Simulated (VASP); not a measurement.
InSb, 2 atoms in the cell. The structure is cubic, space group F-43m (No. 216). Conventional cell: a = 6.520 Å, b = 6.520 Å, c = 6.520 Å, α = 90.00°, β = 90.00°, γ = 90.00°. Within 3.7 Å of In (site symmetry -43m) lie 4 Sb at 2.82 Å. Sb (site symmetry -43m) has 4 In at 2.82 Å within 3.7 Å. 

| Item | Value |
| --- | --- |
| Program | VASP 6.6.1 |
| Task | single point |
| Functional | PBEsol |
| Potentials or basis | VASP PAW PBE potentials, release 64 (In_d, Sb) |
| Cutoff | 500 eV |
| k mesh | 10 × 10 × 10 |
| Occupations | gaussian, width 0.1 eV |
| Spin | no spin polarisation |
| Dipole correction | no |
| Further INCAR settings | ALGO = Normal; EDIFF = 1e-06; NBANDS = 16 |

Potentials or basis: VASP PAW PBE potentials, release 64 (In_d, Sb).

The run is started by

```sh
$ cat potpaw_PBE.64/In_d/POTCAR potpaw_PBE.64/Sb/POTCAR > POTCAR
$ mpirun -np 1 vasp_std > vasp.out
```

Hardware: 1 thread of Intel(R) Xeon(R) Platinum 8259CL CPU @ 2.50GHz (Skylake/Cascade Lake), with other jobs on the host.

Q: Estimate the wall time of this run.

A: Run time: 36 s on 1 thread of Intel(R) Xeon(R) Platinum 8259CL CPU @ 2.50GHz (Skylake/Cascade Lake) (shared host), peak memory 0.23 GiB. Counts: scf iterations 12, k points 47.
